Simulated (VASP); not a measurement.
# Cr (P6_3/mmc) in VASP: further runs

Cr is run at these levels: BLYP; tasks: single point.

All numbers are computed with VASP 6.6.1; they aren't measurements. Logs are shortened: lines on timing, memory, paths and dates and some standing lists are left out, and cuts for length are marked.

**1. The cell of the first run**

Symmetry: P6_3/mmc, No. 194, hexagonal system. The conventional cell has a = 2.508 Å, b = 2.508 Å, c = 4.528 Å, α = 90.00°, β = 90.00°, γ = 120.00°. Cr (site symmetry -6m2) has 12 Cr at 2.51 to 2.69 Å within 3.3 Å.

**2. Single point, BLYP**

The input, INCAR:

```
PREC = Accurate
ENCUT = 520
EDIFF = 1E-6
ISMEAR = -1
SIGMA = 0.1
LREAL = False
LASPH = True
NELM = 60
ALGO = Normal
ISIF = 2
LWAVE = False
LCHARG = False
GGA = B5
ALDAX = 1.0
AGGAX = 1.0
AGGAC = 1.0
ALDAC = 0.0
NBANDS = 19
```

The input, KPOINTS:

```
Automatic mesh
0
Gamma
  16 16 8
```

The input, POSCAR:

```
Cr
1.0
    2.5080946450      0.0000000000      0.0000000000
   -1.2540473225      2.1720736777      0.0000000000
    0.0000000000      0.0000000000      4.5276618927
Cr
2
Direct
    0.3333333333      0.6666666667      0.2500000000
    0.6666666667      0.3333333333      0.7500000000
```

Potentials or basis: VASP PAW PBE potentials, release 64 (Cr_pv).

Started as:

```bash
$ cat potpaw_PBE.64/Cr_pv/POTCAR > POTCAR
$ mpirun -np 1 vasp_std > vasp.out
```

OUTCAR:

```text
PREC = Accurate
   ENCUT = 520
   EDIFF = 1E-6
   ISMEAR = -1
   LREAL = False
   LASPH = True
   NELM = 60
   ISIF = 2
   GGA = B5

 ion  position               nearest neighbor table
   1  0.333  0.667  0.250-   2 2.69   2 2.69   2 2.69   2 2.69   2 2.69   2 2.69
   2  0.667  0.333  0.750-   1 2.69   1 2.69   1 2.69   1 2.69   1 2.69   1 2.69

  LATTYP: Found a hexagonal cell.
 ALAT       =     2.5080946450
 C/A-ratio  =     1.8052197120

  Lattice vectors:

 A1 = (   2.5080946450,   0.0000000000,   0.0000000000)
 A2 = (  -1.2540473225,   2.1720736777,   0.0000000000)
 A3 = (   0.0000000000,   0.0000000000,   4.5276618927)

Analysis of symmetry for initial positions (statically):
=====================================================================
 Subroutine PRICEL returns:
 Original cell was already a primitive cell.

 Routine SETGRP: Setting up the symmetry group for a
 hexagonal supercell.

 Subroutine GETGRP returns: Found 24 space group operations
 (whereof 12 operations were pure point group operations)
 out of a pool of 24 trial point group operations.

The static configuration has the point symmetry D_3d.
 The point group associated with its full space group is D_6h.

Analysis of symmetry for dynamics (positions and initial velocities):
=====================================================================
 Subroutine PRICEL returns:
 Original cell was already a primitive cell.

 Routine SETGRP: Setting up the symmetry group for a
 hexagonal supercell.

 Subroutine GETGRP returns: Found 24 space group operations
 (whereof 12 operations were pure point group operations)
 out of a pool of 24 trial point group operations.

The dynamic configuration has the point symmetry D_3d.
 The point group associated with its full space group is D_6h.

 Subroutine INISYM returns: Found 24 space group operations
 (whereof 12 operations are pure point group operations),
 and found     1 'primitive' translations

----------------------------------------------------------------------------------------

                                     Primitive cell

  volume of cell :      24.6656

  direct lattice vectors                    reciprocal lattice vectors
     2.508094645  0.000000000  0.000000000     0.398709037  0.230194770  0.000000000
    -1.254047322  2.172073678  0.000000000     0.000000000  0.460389539  0.000000000
     0.000000000  0.000000000  4.527661893     0.000000000  0.000000000  0.220864549

  length of vectors
     2.508094645  2.508094645  4.527661893     0.460389539  0.460389539  0.220864549

  position of ions in fractional coordinates (direct lattice)
     0.333333333  0.666666667  0.250000000
     0.666666667  0.333333333  0.750000000

  ion indices of the primitive-cell ions
   primitive index   ion index
                 1           1
                 2           2

----------------------------------------------------------------------------------------

 KPOINTS: Automatic mesh

Automatic generation of k-mesh.
 Grid dimensions read from file:
 generate k-points for:   16   16    8

 Generating k-lattice:

  Cartesian coordinates                     Fractional coordinates (reciprocal lattice)
     0.024919315  0.014387173  0.000000000     0.062500000 -0.000000000  0.000000000
     0.000000000  0.028774346  0.000000000     0.000000000  0.062500000  0.000000000
     0.000000000  0.000000000  0.027608069     0.000000000  0.000000000  0.125000000

  Length of vectors
     0.028774346  0.028774346  0.027608069

  Shift w.r.t. Gamma in fractional coordinates (k-lattice)
     0.000000000  0.000000000  0.000000000

 Subroutine IBZKPT returns following result:
 ===========================================

 Found    150 irreducible k-points:

 Following reciprocal coordinates:
            Coordinates               Weight
  0.000000  0.000000  0.000000      1.000000
  0.062500  0.000000  0.000000      6.000000
  0.125000  0.000000  0.000000      6.000000
  0.187500  0.000000  0.000000      6.000000
  0.250000  0.000000  0.000000      6.000000
  0.312500  0.000000  0.000000      6.000000
[... 16 lines left out ...]
  0.187500  0.187500  0.000000      6.000000
  0.250000  0.187500  0.000000     12.000000
 [... further k-points ...]
   k-points           NKPTS =    150   k-points in BZ     NKDIM =    150   number of bands    NBANDS=     19
   number of dos      NEDOS =    301   number of ions     NIONS =      2
   total plane-waves  NPLWV =  14400
   dimension x,y,z NGX =    20 NGY =   20 NGZ =   36
   dimension x,y,z NGXF=    40 NGYF=   40 NGZF=   72
   ions per type =               2
   NGX,Y,Z   is equivalent  to a cutoff of  13.26, 13.26, 13.22 a.u.
   NGXF,Y,Z  is equivalent  to a cutoff of  26.51, 26.51, 26.44 a.u.
 SYSTEM =  unknown system
   PREC   = accura    normal or accurate (medium, high low for compatibility)
   ISTART =      0    job   : 0-new  1-cont  2-samecut
   ICHARG =      2    charge: 1-file 2-atom 10-const
   ISPIN  =      1    spin polarized calculation?
   LNONCOLLINEAR =      F non collinear calculations
   LSORBIT =      F    spin-orbit coupling
   LASPH  =      T    aspherical Exc in radial PAW
   ENCUT  =  520.0 eV  38.22 Ry    6.18 a.u.   4.66  4.66  8.42*2*pi/ulx,y,z
   NELM   =     60;   NELMIN=  2; NELMDL= -5     # of ELM steps
   EDIFF  = 0.1E-05   stopping-criterion for ELM
   LREAL  =      F    real-space projection
   EDIFFG = 0.1E-04   stopping-criterion for IOM
   NSW    =      0    number of steps for IOM
   IBRION =     -1    ionic relax: 0-MD 1-quasi-New 2-CG
   NFREE  =      0    steps in history (QN), initial steepest desc. (CG)
   ISIF   =      2    stress and relaxation
   ISYM   =      2    0-nonsym 1-usesym 2-fastsym
   POTIM  = 0.5000    time-step for ionic-motion
   TEBEG  =    0.0;   TEEND  =   0.0 temperature during run
   PSTRESS=    0.0 pullay stress
   NELECT =      24.0000    total number of electrons
   NUPDOWN=      -1.0000    fix difference up-down
   EMIN   =  10.00;   EMAX   =-10.00  energy-range for DOS
   EFERMI =   0.00;   METHOD = LEGACY
   ISMEAR =    -1;   SIGMA  =   0.10  broadening in eV -4-tet -1-fermi 0-gaus
   EFERMI_NEDOS =   21; number of points for ismear=-14 and -15
   IALGO  =     38    algorithm
   IMIX   =      4    mixing-type and parameters
     AMIX     =   0.40;   BMIX     =  1.00
     AMIX_MAG =   1.60;   BMIX_MAG =  1.00
  volume/ion in A,a.u.               =      12.33        83.23
  Fermi-wavevector in a.u.,A,eV,Ry     =   1.622237  3.065584 35.805831  2.631654
  Thomas-Fermi vector in A             =   2.715883
   LORBIT       =      0    0 simple, 1 ext, 2 COOP (PROOUT), +10 PAW based schemes
   GGA     = B5    functional components
   LHFCALC =     F    Hartree Fock is set to
   AEXX    =    0.0000 exact exchange contribution
   IVDW    =     0    specifies the selected vdW correction
   LEPSILON=     F    determine dielectric tensor
   LRPA    =     F    only Hartree local field effects (RPA)
 non-spin polarized calculation
  energy-cutoff  :      520.00
  volume of cell :       24.67
 maximum number of plane-waves:       681
 NGX is ok and might be reduce to    20
   NGX =  9   NGY =  9   NGZ = 17

 number of electron      23.9999992 magnetization

 Free energy of the ion-electron system (eV)
  ---------------------------------------------------
  ext. energy  EPLUGINS =         0.00000000
  ---------------------------------------------------
  free energy    TOTEN  =       -15.95476624 eV

  energy without entropy =      -15.84469530  energy(sigma->0) =      -15.89973077

 E-fermi :  10.4024     XC(G=0): -12.7014

 val. band max:       10.4020097604   @ k =   0.4375   0.0000   0.1250
 cond. band min:      10.4059864503   @ k =   0.1250   0.0000   0.5000
 fundamental gap:      0.0039766899
 Fermi energy:        10.4024083015

 k-point     1 :       0.0000    0.0000    0.0000
  band No.  band energies     occupation
      1     -32.7000      2.00000
      2     -32.1171      2.00000
      3     -31.9324      2.00000
      4     -31.9324      2.00000
      5     -31.8778      2.00000
      6     -31.8778      2.00000
[... 11 lines left out ...]
     18      12.4542      0.00000
     19      17.4991      0.00000

 k-point     2 :       0.0625    0.0000    0.0000
  band No.  band energies     occupation
      1     -32.6904      2.00000
      2     -32.1177      2.00000
      3     -31.9627      2.00000
      4     -31.9405      2.00000
      5     -31.9086      2.00000
      6     -31.8834      2.00000
[... 11 lines left out ...]
     18      12.9005      0.00000
     19      17.4991      0.00000

 k-point     3 :       0.1250    0.0000    0.0000
  band No.  band energies     occupation
      1     -32.6627      2.00000
      2     -32.1200      2.00000
      3     -32.0488      2.00000
      4     -31.9954      2.00000
      5     -31.9634      2.00000
      6     -31.8998      2.00000
[... 11 lines left out ...]
     18      13.8367      0.00000
     19      17.4991      0.00000

 k-point     4 :       0.1875    0.0000    0.0000
  band No.  band energies     occupation
      1     -32.6194      2.00000
      2     -32.1777      2.00000
      3     -32.1250      2.00000
      4     -32.1230      2.00000
      5     -31.9969      2.00000
      6     -31.9248      2.00000
[... 11 lines left out ...]
     18      14.9585      0.00000
     19      17.4993      0.00000

 k-point     5 :       0.2500    0.0000    0.0000
  band No.  band energies     occupation
      1     -32.5650      2.00000
      2     -32.3293      2.00000
      3     -32.2699      2.00000
      4     -32.1341      2.00000
      5     -32.0358      2.00000
      6     -31.9547      2.00000
[... 11 lines left out ...]
     18      16.1795      0.00000
     19      17.4995      0.00000
[... 334 lines left out ...]
      2     -32.5828      2.00000
      3     -32.3834      2.00000
      4     -32.1968      2.00000
      5     -32.1946      2.00000
      6     -32.1009      2.00000
[... 11 lines left out ...]
     18      17.5001      0.00000
     19      17.5029      0.00000

 k-point    22 :       0.4375    0.1250    0.0000
  band No.  band energies     occupation
      1     -32.6834      2.00000
      2     -32.6041      2.00000
      3     -32.3638      2.00000
      4     -32.2079      2.00000
      5     -32.2055      2.00000
      6     -32.1090      2.00000
[... 11 lines left out ...]
     18      16.9392      0.00000
     19      17.5003      0.00000

 k-point    23 :       0.1875    0.1875    0.0000
  band No.  band energies     occupation
      1     -32.4909      2.00000
      2     -32.4317      2.00000
      3     -32.4237      2.00000
      4     -32.1523      2.00000
      5     -32.1221      2.00000
      6     -32.0628      2.00000
[... 11 lines left out ...]
     18      17.4999      0.00000
     19      17.5001      0.00000

 k-point    24 :       0.2500    0.1875    0.0000
  band No.  band energies     occupation
      1     -32.5260      2.00000
      2     -32.4914      2.00000
      3     -32.4358      2.00000
      4     -32.1871      2.00000
      5     -32.1717      2.00000
      6     -32.1203      2.00000
[... 11 lines left out ...]
     18      17.5000      0.00000
     19      17.5001      0.00000

 [... further k-points ...]
[... 5 lines left out ...]
  --------------------------------------------------------------------------------------
  -------------------------------------------------------------------------------------
  Total       -0.0208974     -0.0208974     -0.0204553      0.0000000      0.0000000      0.0000000
  in kB       -1.3574076     -1.3574076     -1.3286908      0.0000000      0.0000000      0.0000000
  external PRESSURE =      -1.3478353 kB  Pullay stress =       0.0000000 kB

 VOLUME and BASIS-vectors are now :
 -----------------------------------------------------------------------------
  energy-cutoff  :      520.00
  volume of cell :       24.67
      direct lattice vectors                 reciprocal lattice vectors
     2.508094645  0.000000000  0.000000000     0.398709037  0.230194770  0.000000000
    -1.254047322  2.172073678  0.000000000     0.000000000  0.460389539  0.000000000
     0.000000000  0.000000000  4.527661893     0.000000000  0.000000000  0.220864549

 POSITION                                       TOTAL-FORCE (eV/Angst)
 -----------------------------------------------------------------------------------
     -0.00000      1.44805      1.13192        -0.000000      0.000000      0.000000
      1.25405      0.72402      3.39575         0.000000     -0.000000      0.000000
 -----------------------------------------------------------------------------------
    total drift:                               -0.000000      0.000000     -0.000000

  FREE ENERGIE OF THE ION-ELECTRON SYSTEM (eV)
  ---------------------------------------------------
  free  energy   TOTEN  =       -15.9547662357 eV

  energy  without entropy=      -15.8446953025  energy(sigma->0) =      -15.89973077
```

Run time: 49 s. Hardware: 1 thread of Intel Xeon 6975P-C, shared host; peak memory 0.18 GiB.

What came out:

- Free energy: -15.9548 eV
- Pressure: -0.1 GPa
- Band gap on the k mesh: zero (band 12 reaches 11.31 eV, above the bottom of band 13 at 10.07 eV)

Caveat: the PAW data sets were made with another functional, which shifts forces and pressure a little; the run has no spin polarisation.

**3. Single point, BLYP (volume scaled by 1.04)**

The input, INCAR:

```
SYSTEM = Cr
PREC = Accurate
ENCUT = 520
EDIFF = 1E-6
ISMEAR = -1
SIGMA = 0.1
LREAL = .False.
LASPH = .True.
NELM = 80
ALGO = Normal
ISIF = 2
LWAVE = .False.
LCHARG = .False.
GGA = B5
ALDAX = 1.0
AGGAX = 1.0
AGGAC = 1.0
ALDAC = 0.0
NBANDS = 19
```

The input, KPOINTS:

```
regular mesh
0
Gamma
  16 16 8
  0 0 0
```

The input, POSCAR:

```
Cr
1.0
    2.5410996753      0.0000000000      0.0000000000
   -1.2705498376      2.2006568724      0.0000000000
    0.0000000000      0.0000000000      4.5872432239
Cr
2
Direct
    0.3333333333      0.6666666667      0.2500000000
    0.6666666667      0.3333333333      0.7500000000
```

Potentials or basis: VASP PAW PBE potentials, release 64 (Cr_pv).

Started as:

```bash
$ cat potpaw_PBE.64/Cr_pv/POTCAR > POTCAR
$ mpirun -np 1 vasp_std > vasp.out
```

Run time: 50 s. Hardware: 1 thread of Intel Xeon 6975P-C, shared host; peak memory 0.18 GiB.

Results (log left out):

```
Free energy            : -15.9301 eV
Pressure               : -7.8 GPa
Band gap on the k mesh : zero (band 12 reaches 10.75 eV, above the bottom of band 13 at 9.57 eV)
```

Stress tensor (GPa, compression positive):
```
-8.15  0.00  0.00
 0.00 -8.15  0.00
 0.00  0.00 -7.09
```

Levels at points of the mesh, in eV from the Fermi level:
| k point | band 10 | band 11 | band 12 | band 13 | band 14 | band 15 |
| --- | --- | --- | --- | --- | --- | --- |
| (0.00, 0.00, 0.00) | -0.33 | -0.33 | -0.13 | -0.05 | -0.05 | 0.98 |
| (0.50, 0.00, 0.00) | -0.86 | -0.46 | -0.33 | -0.09 | 2.01 | 2.53 |
| (0.00, 0.00, 0.50) | -1.51 | -0.31 | -0.31 | -0.31 | -0.31 | 1.59 |
| (0.50, 0.00, 0.50) | -2.25 | 0.85 | 0.85 | 1.19 | 1.19 | 2.59 |

Caveat: the PAW data sets were made with another functional, which shifts forces and pressure a little; the run has no spin polarisation.
